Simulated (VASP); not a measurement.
Set up this calculation in VASP 6.6.1, as the native input.

```yaml
Task: single point
Functional: PBE
Potentials_or_basis: VASP PAW PBE potentials, release 64 (S)
Cutoff: 520 eV
k_mesh: 4 × 4 × 6
Occupations: gaussian, width 0.1 eV
Spin: no spin polarisation
Dipole_correction: no
Further_INCAR_settings: ALGO = Normal; EDIFF = 1e-06; NBANDS = 13
```

The structure of S lies in POSCAR:

```
S
1.0
    2.9642627148     -2.7648054558      0.0000000000
    2.9642627148      2.7648054558      0.0000000000
    0.0000000000      0.0000000000      3.0355720771
S
2
Direct
    0.1728409825      0.8271590175      0.0000000000
    0.8271590175      0.1728409825      0.0000000000
```

The cell was generated, and may not be a known phase.

These files were run (other wordings do the same):

INCAR

```
SYSTEM = S
PREC = Accurate
ENCUT = 520
EDIFF = 1E-6
ISMEAR = 0
SIGMA = 0.1
LREAL = .FALSE.
LASPH = .TRUE.
NELM = 80
ALGO = Normal
ISIF = 2
LWAVE = .FALSE.
LCHARG = .FALSE.
GGA = PE
NBANDS = 13
```

KPOINTS

```
Automatic mesh
0
G
  4 4 6
  0 0 0
```

Potentials or basis: VASP PAW PBE potentials, release 64 (S).

Command:

```console
$ cat potpaw_PBE.64/S/POTCAR > POTCAR
$ mpirun -np 1 vasp_std > vasp.out
```

Results of the run:

- Pressure: -0.6 GPa
- Largest force: 0.245 eV/Å
- Band gap on the k mesh: zero (bands 6 and 7 overlap by 3.37 eV)

Caveat: the k points lie up to 0.39 Å⁻¹ apart, too coarse for converged energies and pressures of a metal; this functional lacks dispersion, which holds the molecules together, so the pressure and a relaxed volume are unreliable; this functional lacks dispersion, which binds layers or chains, so the pressure and a relaxed spacing across them are unreliable.

It took 12 s on 1 thread of Intel(R) Xeon(R) Platinum 8375C CPU @ 2.90GHz (Ice Lake), with other jobs on the host, peak memory 0.15 GiB.
